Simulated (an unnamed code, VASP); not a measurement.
# One calculation of Cu5Os2RuRh8, two programs

```
Cu Ru Rh Os
1.0
    -3.76756    3.76032   -3.77179
     3.78759    3.79084    3.78227
     3.79360   -3.77080   -3.80831
Cu Ru Rh Os
5 1 8 2
Direct
  0.00239 0.25368 0.75578
  0.74642 0.99930 0.24923
  0.00405 0.00267 0.00418
  0.24528 0.50018 0.24544
  0.25279 0.75044 0.00489
  0.50459 0.49262 0.00024
  0.25187 0.00335 0.75342
  0.50012 0.99768 0.49783
  0.74659 0.49769 0.75176
  0.49761 0.74683 0.75137
  0.99889 0.49011 0.49768
  0.74819 0.75074 0.50392
  0.99691 0.75581 0.25431
  0.74804 0.24643 0.00006
  0.25794 0.25438 0.50490
  0.50311 0.26757 0.26160
```

Alike in both runs: functional PBE; k mesh 3 × 3 × 3; occupations gaussian, width 0.1 eV; no spin polarisation.

The unnamed code relaxed the structure, and its values are those at the end. VASP's run is a single point on that final structure, the one shown.

```csv
,VASP,unnamed code
version,VASP 6.6.1,unnamed code
potentials or method,"VASP PAW PBE potentials, release 64 (Cu, Ru_pv, Rh_pv, Os)","scalar-relativistic, plane waves, PAW"
plane-wave cutoff (eV),520,420
valence electrons in the cell,205,279
```

```tsv
	VASP	unnamed code	unnamed code less VASP
gap on the k mesh at the Fermi level (eV)	none	none	-
pressure (GPa)	0.2	0.0	-0.20
rms of the force components (eV/Å)	0.014	0.010	-0.0041
```

A gap of «none» marks a metal or a gap that the smearing closes. The functional is the same, so the differences come from potentials, cutoffs and numerics. VASP's potentials hold 205 valence electrons a cell and the unnamed code's 279, so a difference there can come from the potentials and not from the codes.

The k mesh is coarse, so the values compare programs but aren't converged. Neither program's run includes spin-orbit coupling.

How long it took:

|  | unnamed code | VASP |
| --- | --- | --- |
| wall time | 120 s | not given |
| run on | 4 threads | 1 core |
| processor | Arm Neoverse V2 | Intel Xeon 6975P-C (Granite Rapids) |
| launch command | `dft run input.yaml --threads 4 --pin off --max-ram 9216MiB --backend cpu --events-out ev --progress --plain --runs-dir out` | `mpirun -np 1 vasp_std > vasp.out` |

Each run was timed once on a host shared with other jobs, which can slow it. The unnamed code's time covers its whole relaxation, of 5 steps. The unnamed code was a development build.
